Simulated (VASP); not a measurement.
# NbTe4Mo (P-3m1) in VASP: further runs, part 3 of 3

VASP 6.6.1. Earlier steps stand in the parts before.

**6. Single point, PBE**

This run uses another cell than the first one, of 29.00 Å³/atom.

File INCAR:

```
PREC = Accurate
ENCUT = 520
EDIFF = 1E-6
ISMEAR = 0
SIGMA = 0.1
LREAL = False
LASPH = True
NELM = 100
ALGO = Normal
ISIF = 2
LWAVE = False
LCHARG = False
GGA = PE
NBANDS = 34
```

File KPOINTS:

```
regular mesh
0
Gamma
  12 12 4
```

File POSCAR:

```
NbTe4Mo
1.0
    3.5934823224      0.0000000000      0.0000000000
   -1.7967411612      3.1120469793      0.0000000000
    0.0000000000      0.0000000000     15.5594582913
Nb Te Mo
1 4 1
Direct
    0.0000000000      0.0000000000      0.5000000000
    0.6666666667      0.3333333333      0.3786261138
    0.6666666667      0.3333333333      0.8830596414
    0.3333333333      0.6666666667      0.1169403586
    0.3333333333      0.6666666667      0.6213738862
    0.0000000000      0.0000000000      0.0000000000
```

Potentials or basis: VASP PAW PBE potentials, release 64 (Nb_sv, Te, Mo_sv).

Command:

```console
cat potpaw_PBE.64/Nb_sv/POTCAR potpaw_PBE.64/Te/POTCAR potpaw_PBE.64/Mo_sv/POTCAR > POTCAR
mpirun -np 1 vasp_std > vasp.out
```

OUTCAR:

```text
PREC = Accurate
   ENCUT = 520
   EDIFF = 1E-6
   ISMEAR = 0
   LREAL = False
   LASPH = True
   NELM = 100
   ISIF = 2
   GGA = PE

 ion  position               nearest neighbor table
   1  0.000  0.000  0.500-   2 2.81   5 2.81   2 2.81   5 2.81   2 2.81   5 2.81
   2  0.667  0.333  0.379-   1 2.81   1 2.81   1 2.81
   3  0.667  0.333  0.883-   6 2.76   6 2.76   6 2.76
   4  0.333  0.667  0.117-   6 2.76   6 2.76   6 2.76
   5  0.333  0.667  0.621-   1 2.81   1 2.81   1 2.81
   6  0.000  0.000  0.000-   3 2.76   4 2.76   3 2.76   4 2.76   3 2.76   4 2.76

  LATTYP: Found a hexagonal cell.
 ALAT       =     3.5934823224
 C/A-ratio  =     4.3299109041

  Lattice vectors:

 A1 = (   3.5934823224,   0.0000000000,   0.0000000000)
 A2 = (  -1.7967411612,   3.1120469793,   0.0000000000)
 A3 = (   0.0000000000,   0.0000000000,  15.5594582913)

Analysis of symmetry for initial positions (statically):
=====================================================================
 Subroutine PRICEL returns:
 Original cell was already a primitive cell.

[... 181 lines left out ...]
 cond. band min:       6.8584775049   @ k =   0.0000   0.0833   0.2500
 fundamental gap:      0.0410531642
 Fermi energy:         6.8285347612

 k-point     1 :       0.0000    0.0000    0.0000
  band No.  band energies     occupation
      1     -54.5634      2.00000
      2     -48.3925      2.00000
      3     -28.6436      2.00000
      4     -28.6436      2.00000
      5     -28.6166      2.00000
      6     -24.4280      2.00000
[... 877 lines left out ...]
     33       9.8075      0.00000
     34      10.4369      0.00000

 [... further k-points ...]

------------------------ aborting loop because EDIFF is reached ----------------------------------------

  FORCE on cell =-STRESS in cart. coord.  units (eV):
  Direction    XX          YY          ZZ          XY          YZ          ZX
  --------------------------------------------------------------------------------------
  -------------------------------------------------------------------------------------
  Total       -0.0642589     -0.0642589     -0.0093518      0.0000000      0.0000000      0.0000000
  in kB       -0.5916812     -0.5916812     -0.0861091      0.0000000      0.0000000      0.0000000
  external PRESSURE =      -0.4231572 kB  Pullay stress =       0.0000000 kB

 VOLUME and BASIS-vectors are now :
 -----------------------------------------------------------------------------
  energy-cutoff  :      520.00
  volume of cell :      174.00
      direct lattice vectors                 reciprocal lattice vectors
     3.593482322  0.000000000  0.000000000     0.278281597  0.160665955  0.000000000
    -1.796741161  3.112046979  0.000000000     0.000000000  0.321331910  0.000000000
     0.000000000  0.000000000 15.559458291     0.000000000  0.000000000  0.064269590

 POSITION                                       TOTAL-FORCE (eV/Angst)
 -----------------------------------------------------------------------------------
      0.00000      0.00000      7.77973         0.000000      0.000000     -0.000000
      1.79674      1.03735      5.89122        -0.000000      0.000000      0.007484
      1.79674      1.03735     13.73993         0.000000     -0.000000     -0.011638
     -0.00000      2.07470      1.81953        -0.000000      0.000000      0.011638
     -0.00000      2.07470      9.66824        -0.000000      0.000000     -0.007484
      0.00000      0.00000      0.00000         0.000000      0.000000     -0.000000
 -----------------------------------------------------------------------------------
    total drift:                               -0.000000     -0.000000      0.000000

  FREE ENERGIE OF THE ION-ELECTRON SYSTEM (eV)
  ---------------------------------------------------
  free  energy   TOTEN  =       -35.2512279428 eV

  energy  without entropy=      -35.2312022662  energy(sigma->0) =      -35.24121510
```

OSZICAR:

```text
N       E                     dE             d eps       ncg     rms          rms(c)
DAV:   1     0.396464567624E+03    0.39646E+03   -0.23184E+04  5108   0.132E+03
DAV:   2    -0.684872942866E+01   -0.40331E+03   -0.39136E+03  6310   0.372E+02
DAV:   3    -0.347117892519E+02   -0.27863E+02   -0.27195E+02  7016   0.824E+01
DAV:   4    -0.367184807098E+02   -0.20067E+01   -0.19960E+01  7918   0.211E+01
DAV:   5    -0.367616716956E+02   -0.43191E-01   -0.43155E-01  6460   0.216E+00    0.172E+01
DAV:   6    -0.367561945947E+02    0.54771E-02   -0.13278E+01  5348   0.160E+01    0.122E+01
DAV:   7    -0.382104154721E+02   -0.14542E+01   -0.47342E+01  5578   0.158E+01    0.113E+01
DAV:   8    -0.356963215071E+02    0.25141E+01   -0.21896E+01  6538   0.116E+01    0.483E+00
DAV:   9    -0.352795187296E+02    0.41680E+00   -0.11208E+00  5768   0.592E+00    0.199E+00
DAV:  10    -0.352612399200E+02    0.18279E-01   -0.13188E-01  6706   0.154E+00    0.143E+00
DAV:  11    -0.352529344396E+02    0.83055E-02   -0.15232E-02  7158   0.631E-01    0.961E-01
DAV:  12    -0.352514124632E+02    0.15220E-02   -0.12561E-02  5354   0.592E-01    0.214E-01
DAV:  13    -0.352512039370E+02    0.20853E-03   -0.13809E-03  5480   0.198E-01    0.158E-01
DAV:  14    -0.352512981497E+02   -0.94213E-04   -0.33096E-04  6250   0.923E-02    0.112E-01
DAV:  15    -0.352512299513E+02    0.68198E-04   -0.10231E-04  6734   0.500E-02    0.472E-02
DAV:  16    -0.352512265424E+02    0.34089E-05   -0.22437E-05  5958   0.204E-02    0.224E-02
DAV:  17    -0.352512277994E+02   -0.12570E-05   -0.63132E-06  5116   0.109E-02    0.482E-03
DAV:  18    -0.352512279428E+02   -0.14346E-06   -0.12514E-06  3342   0.561E-03
   1 F= -.35251228E+02 E0= -.35241215E+02  d E =-.200257E-01
```

It took 5 min on 1 thread of Intel Xeon 6975P-C (Granite Rapids), shared host; peak memory 0.57 GiB.

What came out:

| Quantity | Value |
| --- | --- |
| Free energy | -35.2512 eV |
| Pressure | 0.0 GPa |
| Largest force | 0.012 eV/Å |
| Band gap on the k mesh | zero (an odd number of electrons rules out a gap without spin polarisation) |

Forces in eV/Å, atoms in the order of the input:
```
Nb   0.000  0.000  0.000
Te   0.000  0.000  0.007
Te   0.000  0.000 -0.012
Te   0.000  0.000  0.012
Te   0.000  0.000 -0.007
Mo   0.000  0.000  0.000
```

Levels at points of the mesh, in eV from the Fermi level:
| k point | band 24 | band 25 | band 26 | band 27 | band 28 | band 29 |
| --- | --- | --- | --- | --- | --- | --- |
| (0.00, 0.00, 0.00) | -0.19 | 0.26 | 0.26 | 1.07 | 1.07 | 1.44 |
| (0.50, 0.00, 0.00) | -1.05 | -0.83 | -0.37 | 0.46 | 0.96 | 1.83 |
| (0.00, 0.00, 0.50) | -0.21 | 0.26 | 0.26 | 1.07 | 1.07 | 1.44 |
| (0.50, 0.00, 0.50) | -1.04 | -0.82 | -0.38 | 0.46 | 0.96 | 1.83 |

Caveat: spin-orbit coupling is left out, which moves the levels of the heavy elements; this functional lacks dispersion, which binds layers or chains, so the pressure and a relaxed spacing across them are unreliable; an odd number of electrons without spin polarisation forces a metal; a magnetic or distorted state may lie lower.

**7. Overview**

| task | spin | cell | k mesh | cutoff (eV) | gap on the mesh (eV) | pressure (GPa) | largest force (eV/Å) |
| --- | --- | --- | --- | --- | --- | --- | --- |
| single point | off | a = 3.592, b = 3.592, c = 15.122 Å, angles 90.0, 90.0, 120.0°, 6 atoms, atomic positions A | 6 × 6 × 2 | 520 | none | 0.1 | 0.05 |
| single point | off | a = 3.728, b = 3.728, c = 14.326 Å, angles 90.0, 90.0, 120.0°, 6 atoms, atomic positions B | 6 × 6 × 2 | 520 | none | -3.4 | 0.61 |
| single point | collinear | a = 3.592, b = 3.592, c = 15.122 Å, angles 90.0, 90.0, 120.0°, 6 atoms, atomic positions A | 6 × 6 × 1 | 520 | none | 0.1 | 0.04 |
| relaxation of cell and atoms | off | relaxed from a = 3.728, b = 3.728, c = 14.326 Å, angles 90.0, 90.0, 120.0°, 6 atoms, atomic positions B | 6 × 6 × 2 | 600 | none | 0.0 | 0.03 |
| single point | off | a = 3.593, b = 3.593, c = 15.559 Å, angles 90.0, 90.0, 120.0°, 6 atoms, atomic positions C | 12 × 12 × 4 | 520 | none | 0.0 | 0.01 |

Alike in all rows: level PBE; potentials or basis VASP PAW PBE potentials, release 64 (Nb_sv, Te, Mo_sv); smearing gaussian 0.1 eV.

Caveats: some runs use coarse meshes; spin-orbit coupling is left out, which moves the levels of the heavy elements; this functional lacks dispersion, which binds layers or chains, so the pressure and a relaxed spacing across them are unreliable; an odd number of electrons without spin polarisation forces a metal (at least some runs); a magnetic or distorted state may lie lower (at least some runs); the cell stands under tension (at least some runs).

Absolute energies hang on the potentials; compare differences alone.

The gap in the log of VASP goes by the Fermi energy; the results here count the filled bands.